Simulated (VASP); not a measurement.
# Sr7Hf7BO24 (a cell with a defect) in VASP: single point with PBEsol

Aim: the single point of Sr7Hf7BO24 (a cell with a defect) with PBEsol.

Program: VASP 6.6.1. These are calculated values, not measurements. Logs are shortened: lines on timing, memory, paths and dates and some standing lists are left out, and cuts for length are marked.

## 1. The cell of the first run

The cell holds a defect, 39 atoms: a = 8.211 Å, b = 8.211 Å, c = 8.211 Å, α = 90.00°, β = 90.00°, γ = 90.00°.

## 2. Single point, PBEsol, collinear spin

INCAR

```
SYSTEM = Sr7Hf7BO24
ALGO = Normal
EDIFF = 1E-6
ENCUT = 520
GGA = PS
GGA_COMPAT = .FALSE.
ISIF = 2
ISMEAR = -1
ISPIN = 2
ISYM = 0
LASPH = .TRUE.
LCHARG = .FALSE.
LMAXMIX = 4
LORBIT = 11
LREAL = Auto
LWAVE = .FALSE.
MAGMOM = 0 0 0 0 0 0 0 0.143 0 0 0 0 0 0 0 0.143 0.143 0 0 0 0 0 0 0.143 0 0 0 0.143 0 0 0 0.143 0 0.143 0 0 0 0 0
NBANDS = 172
NELM = 200
NUPDOWN = 1.0
PREC = Accurate
SIGMA = 0.05
```

KPOINTS

```
Automatic mesh
0
Gamma
  1 1 1
  0.25 0.25 0.25
```

POSCAR

```
Sr7Hf7BO24
1.0
    8.2111320000      0.0000000000      0.0000000000
    0.0000000000      8.2111320000      0.0000000000
    0.0000000000      0.0000000000      8.2111320000
Sr B Hf O
7 1 7 24
Direct
    0.0582400000      0.0604190000      0.4488280000
    0.0114270000      0.4764220000      0.0195740000
    0.9791700000      0.5110020000      0.5029630000
    0.4771950000      0.9987550000      0.0185080000
    0.4992070000      0.0016310000      0.5038450000
    0.5227650000      0.5206300000      0.9791610000
    0.4790810000      0.4822990000      0.5021470000
    0.3222710000      0.3176450000      0.1534060000
    0.2445040000      0.2415390000      0.7635010000
    0.2513750000      0.7277160000      0.2504670000
    0.2432900000      0.7381720000      0.7534250000
    0.7316980000      0.2564920000      0.2472940000
    0.7447240000      0.2478960000      0.7535530000
    0.7598440000      0.7630380000      0.2508860000
    0.7618220000      0.7621580000      0.7512520000
    0.2373110000      0.2421160000      0.0289240000
    0.2862240000      0.2466660000      0.5265010000
    0.2975670000      0.7471360000      0.0022130000
    0.2296740000      0.6866790000      0.5027970000
    0.7623300000      0.3021200000      0.0008750000
    0.6898200000      0.2423180000      0.5026680000
    0.7237060000      0.7400140000      0.0023540000
    0.8022370000      0.7902990000      0.5013290000
    0.9637500000      0.2917050000      0.2935760000
    0.9942820000      0.2642050000      0.7194330000
    0.0037800000      0.7052820000      0.2328320000
    0.0010950000      0.7011090000      0.7779900000
    0.4751650000      0.2631110000      0.1964000000
    0.4951210000      0.2455740000      0.7981090000
    0.5083980000      0.7283670000      0.2899070000
    0.5046850000      0.7387910000      0.7188000000
    0.2885450000      0.9608040000      0.2864110000
    0.2571870000      0.9872880000      0.7349600000
    0.2737370000      0.4696500000      0.2083640000
    0.2685530000      0.4889510000      0.7855910000
    0.7113310000      0.0084290000      0.2408450000
    0.7190530000      0.0041490000      0.7660670000
    0.7131500000      0.5138100000      0.2818650000
    0.7232890000      0.5070240000      0.7214260000
```

Potentials or basis: VASP PAW PBE potentials, release 64 (Sr_sv, B, Hf_pv, O).

Run with:

```sh
> cat potpaw_PBE.64/Sr_sv/POTCAR potpaw_PBE.64/B/POTCAR potpaw_PBE.64/Hf_pv/POTCAR potpaw_PBE.64/O/POTCAR > POTCAR
> mpirun -np 1 vasp_std > vasp.out
```

OUTCAR:

```text
SYSTEM = Sr7Hf7BO24
   EDIFF = 1E-6
   ENCUT = 520
   GGA = PS
   ISIF = 2
   ISMEAR = -1
   ISPIN = 2
   ISYM = 0
   LASPH = .TRUE.
   LORBIT = 11
   LREAL = Auto
   NELM = 200
   NUPDOWN = 1.0
   PREC = Accurate

 ion  position               nearest neighbor table
   1  0.058  0.060  0.449-  24 2.42  32 2.45  17 2.50  25 2.83  33 2.92  23 3.09  36 3.35   9 3.35
                            21 3.40  19 3.41  26 3.44  12 3.54  10 3.55   5 3.68   3 3.78  14 3.82
   2  0.011  0.476  0.020-  20 2.50  26 2.57  34 2.65  16 2.67  27 2.71  24 2.74  35 2.86  25 3.02
                             8 3.07  22 3.21  18 3.24  38 3.28  39 3.41  10 3.43   9 3.44  12 3.47
   3  0.979  0.511  0.503-  24 2.49  19 2.51  25 2.70  23 2.71  26 2.74  27 2.75  39 2.76  38 2.84
                            21 3.24  35 3.33  17 3.33  15 3.41  14 3.44  34 3.44  11 3.52  10 3.53
   4  0.477  0.999  0.019-  18 2.54  28 2.62  36 2.65  32 2.71  29 2.72  16 2.81  37 2.87  22 2.94
                            33 2.95   8 3.11  30 3.16  31 3.27  20 3.42   9 3.47  10 3.47  12 3.52
   5  0.499  0.002  0.504-  32 2.51  21 2.52  17 2.67  33 2.75  36 2.77  31 2.79  37 2.81  30 2.85
                            23 3.03  29 3.14  28 3.32  19 3.40  13 3.52  12 3.53  15 3.56  14 3.57
   6  0.523  0.521  0.979-  22 2.45  18 2.63  35 2.64  20 2.67  39 2.68  29 2.71   8 2.75  31 2.79
                            28 2.79  34 2.81  38 2.94  30 3.07  16 3.30  15 3.36  13 3.43  11 3.45
   7  0.479  0.482  0.502-  17 2.51  21 2.62  19 2.65  38 2.65  30 2.68  39 2.70  31 2.76  35 2.90
                            34 2.94  28 3.09  29 3.11   8 3.42  10 3.44  12 3.48   9 3.50  11 3.52
   8  0.322  0.318  0.153-  28 1.38  16 1.38  34 1.39   6 2.75   2 3.07   4 3.11   7 3.42
   9  0.245  0.242  0.764-  17 1.98  35 2.05  29 2.08  25 2.09  33 2.10  16 2.18   1 3.35   2 3.44
                             4 3.47   7 3.50   5 3.58   6 3.69   3 3.77
  10  0.251  0.728  0.250-  32 1.96  26 2.05  18 2.08  19 2.11  30 2.14  34 2.15   2 3.43   7 3.44
                             4 3.47   3 3.53   1 3.55   6 3.58   5 3.68
  11  0.243  0.738  0.753-  27 2.02  33 2.05  35 2.07  18 2.09  19 2.10  31 2.17   6 3.45   3 3.52
                             7 3.52   4 3.61   2 3.61   5 3.65   1 3.95
  12  0.732  0.256  0.247-  24 1.96  36 2.04  20 2.07  21 2.13  38 2.14  28 2.15   2 3.47   7 3.48
                             4 3.52   5 3.53   6 3.53   1 3.54   3 3.59
  13  0.745  0.248  0.754-  37 2.02  25 2.07  29 2.08  20 2.08  21 2.11  39 2.15   6 3.43   5 3.52
                             3 3.55   7 3.57   2 3.62   4 3.71   1 3.91
  14  0.760  0.763  0.251-  36 2.06  26 2.06  22 2.07  38 2.10  23 2.10  30 2.11   3 3.44   6 3.57
                             5 3.57   4 3.57   2 3.66   1 3.82   7 3.86
  15  0.762  0.762  0.751-  37 2.02  27 2.04  23 2.09  22 2.09  39 2.13  31 2.14   6 3.36   3 3.41
                             5 3.56   4 3.75   2 3.82   7 3.85   1 4.25
  16  0.237  0.242  0.029-   8 1.38   9 2.18   2 2.67   4 2.81   6 3.30
  17  0.286  0.247  0.527-   9 1.98   1 2.50   7 2.51   5 2.67   3 3.33
  18  0.298  0.747  0.002-  10 2.08  11 2.09   4 2.54   6 2.63   2 3.24
[... 7 lines left out ...]
  26  0.004  0.705  0.233-  10 2.05  14 2.06   2 2.57   3 2.74   1 3.44
  27  0.001  0.701  0.778-  11 2.02  15 2.04   2 2.71   3 2.75
  28  0.475  0.263  0.196-   8 1.38  12 2.15   4 2.62   6 2.79   7 3.09   5 3.32
[... 220 lines left out ...]
  band No.  band energies     occupation
      1     -31.2094      1.00000
      2     -31.0141      1.00000
      3     -30.9985      1.00000
      4     -30.7936      1.00000
      5     -30.7872      1.00000
      6     -30.7036      1.00000
[... 621 lines left out ...]
    154       7.1231      0.00000
    155       7.1775      0.00000
 Fermi energy:         1.3285441140

 spin component 2

 k-point     1 :       0.2500    0.2500    0.2500
  band No.  band energies     occupation
      1     -31.2052      1.00000
      2     -31.0148      1.00000
      3     -30.9990      1.00000
      4     -30.7938      1.00000
      5     -30.7875      1.00000
      6     -30.7044      1.00000
[... 621 lines left out ...]
    154       7.1346      0.00000
    155       7.1837      0.00000
 [bands above 155 left out]

------------------------ aborting loop because EDIFF is reached ----------------------------------------

  FORCE on cell =-STRESS in cart. coord.  units (eV):
  Direction    XX          YY          ZZ          XY          YZ          ZX
  --------------------------------------------------------------------------------------
  -------------------------------------------------------------------------------------
  Total       -8.8205708     -7.4529838    -17.1454694     -0.5774552     -1.6722157     -1.6434938
  in kB      -25.5269054    -21.5690818    -49.6193261     -1.6711666     -4.8394252     -4.7563034
  external PRESSURE =     -32.2384378 kB  Pullay stress =       0.0000000 kB

 VOLUME and BASIS-vectors are now :
 -----------------------------------------------------------------------------
  energy-cutoff  :      520.00
  volume of cell :      553.62
      direct lattice vectors                 reciprocal lattice vectors
     8.211132000  0.000000000  0.000000000     0.121785888  0.000000000  0.000000000
     0.000000000  8.211132000  0.000000000     0.000000000  0.121785888  0.000000000
     0.000000000  0.000000000  8.211132000     0.000000000  0.000000000  0.121785888

 POSITION                                       TOTAL-FORCE (eV/Angst)
 -----------------------------------------------------------------------------------
      0.47822      0.49611      3.68539        -0.039044      0.020189      0.022907
      0.09383      3.91196      0.16072        -0.020618     -0.012549     -0.044268
      8.04009      4.19590      4.12990        -0.028294     -0.076965      0.078284
      3.91831      8.20091      0.15197         0.009437     -0.001125     -0.103211
      4.09905      0.01339      4.13714        -0.008339     -0.043536      0.130677
      4.29249      4.27496      8.04002         0.015757     -0.020451     -0.135081
[... 31 lines left out ...]
      5.85577      4.21896      2.31443         0.059825      0.035056     -0.050835
      5.93902      4.16324      5.92372         0.203085     -0.156372      0.026520
 -----------------------------------------------------------------------------------
    total drift:                               -0.035800      0.003465     -0.009320

  FREE ENERGIE OF THE ION-ELECTRON SYSTEM (eV)
  ---------------------------------------------------
  free  energy   TOTEN  =      -340.8624696131 eV

  energy  without entropy=     -340.6631749347  energy(sigma->0) =     -340.76282227

 total charge

# of ion       s       p       d       tot
------------------------------------------
    1        2.002   5.749   0.214   7.965
    2        1.999   5.758   0.202   7.959
    3        2.001   5.762   0.213   7.976
    4        1.997   5.755   0.192   7.944
    5        1.999   5.758   0.203   7.959
    6        2.003   5.770   0.238   8.011
[... 31 lines left out ...]
   38        1.564   3.407   0.000   4.971
   39        1.558   3.427   0.000   4.985
--------------------------------------------------
tot         54.498 171.882  12.334 238.713

 magnetization (x)

# of ion       s       p       d       tot
------------------------------------------
    1        0.001   0.002   0.003   0.005
    2       -0.000  -0.000  -0.001  -0.001
    3       -0.000  -0.000  -0.000  -0.000
    4       -0.000  -0.000  -0.001  -0.001
    5       -0.000   0.000  -0.000  -0.001
    6       -0.000  -0.000  -0.001  -0.001
[... 31 lines left out ...]
   38        0.005   0.263   0.000   0.268
   39        0.000   0.007   0.000   0.007
--------------------------------------------------
tot          0.010   0.865  -0.034   0.841
```

OSZICAR:

```text
N       E                     dE             d eps       ncg     rms          rms(c)
DAV:   1     0.203928322355E+04    0.20393E+04   -0.15671E+05  2848   0.162E+03
DAV:   2    -0.210594354149E+03   -0.22499E+04   -0.21854E+04  3336   0.410E+02
DAV:   3    -0.378373341253E+03   -0.16778E+03   -0.16577E+03  3216   0.102E+02
[... 25 lines left out ...]
DAV:  29    -0.340862459891E+03   -0.46800E-05   -0.24600E-05  3112   0.109E-02    0.266E-02
DAV:  30    -0.340862464183E+03   -0.42925E-05   -0.38313E-05  3152   0.113E-02    0.124E-02
DAV:  31    -0.340862467589E+03   -0.34055E-05   -0.16073E-05  3024   0.765E-03    0.764E-03
DAV:  32    -0.340862468878E+03   -0.12890E-05   -0.35888E-06  1864   0.381E-03    0.524E-03
DAV:  33    -0.340862469613E+03   -0.73540E-06   -0.82515E-06  2368   0.477E-03
   1 F= -.34086247E+03 E0= -.34076282E+03  d E =-.199295E+00  mag=     1.0000
```

stdout:

```text
POSCAR found type information on POSCAR SrB HfO
 POSCAR found :  4 types and      39 ions
 scaLAPACK will be used
 -----------------------------------------------------------------------------
|                                                                             |
|                                                                             |
|     You enforced a specific xc type in the INCAR file but a different       |
|     I HOPE YOU KNOW WHAT YOU ARE DOING!                                     |
|                                                                             |
 -----------------------------------------------------------------------------

 LDA part: xc-table for (Slater+PW92), standard interpolation
 POSCAR, INCAR and KPOINTS ok, starting setup
 FFT: planning ... GRIDC
 FFT: planning ... GRID_SOFT
 FFT: planning ... GRID
 WAVECAR not read
 entering main loop
```

Wall time 71 min (1 thread of Intel Xeon 8259CL, shared host); peak memory 1.1 GiB.

Results:

```yaml
Free_energy: -340.8625 eV
Pressure: -3.2 GPa
Largest_force: 0.429 eV/Å
Net_moment: 1.00 μB per cell
Site_moments: Sr +0.01, -0.00 (each value once); B -0.00; Hf +0.01, -0.02, -0.00, -0.01, +0.00 (each value once); O +0.00, -0.05, +0.01, -0.01, +0.02, +0.03, +0.07, -0.04, +0.34, +0.15, +0.27 (each value once) μB
Valence_electrons_inside_the_program's_atomic_spheres: Sr 7.96, 7.98, 7.94, 8.01, 7.97 (each value once); B 2.16; Hf 8.65, 8.57, 8.64, 8.56 (each value once); O 5.11, 4.99, 5.03, 5.02, 5.01, 5.00, 5.04, 5.14, 4.96, 4.97, 5.13 (each value once)
```

Forces on the atoms (eV/Å):
```
Sr  -0.039  0.020  0.023
Sr  -0.021 -0.013 -0.044
Sr  -0.028 -0.077  0.078
Sr   0.009 -0.001 -0.103
Sr  -0.008 -0.044  0.131
Sr   0.016 -0.020 -0.135
Sr   0.055  0.031  0.140
B   -0.052 -0.013  0.041
Hf   0.059 -0.169 -0.063
Hf   0.016 -0.099 -0.053
Hf   0.351  0.171  0.008
Hf   0.039  0.016  0.097
Hf  -0.017  0.209 -0.052
Hf  -0.025 -0.046  0.092
Hf  -0.359 -0.201 -0.123
O   -0.023 -0.029 -0.129
O   -0.059  0.082  0.102
O   -0.122 -0.019  0.043
O    0.017  0.094 -0.012
O   -0.029 -0.103  0.012
O    0.052 -0.001 -0.025
O    0.062  0.052  0.059
O   -0.058 -0.055 -0.063
O   -0.168 -0.011 -0.119
O    0.045 -0.029  0.060
O    0.002  0.105  0.028
O    0.028  0.061 -0.004
O    0.214 -0.006  0.072
O   -0.010 -0.025  0.015
O    0.014  0.022 -0.071
O   -0.124  0.135  0.019
O   -0.043 -0.120 -0.050
O   -0.095  0.012  0.032
O   -0.011  0.228  0.033
O   -0.123 -0.044 -0.013
O    0.080 -0.020 -0.015
O    0.094  0.029  0.016
O    0.060  0.035 -0.051
O    0.203 -0.156  0.027
```

Caveat: the k points lie up to 0.38 Å⁻¹ apart; the PAW data sets were made with another functional, which shifts forces and pressure a little; the total moment is fixed, so each spin has its own Fermi level and the state may be an excited one.
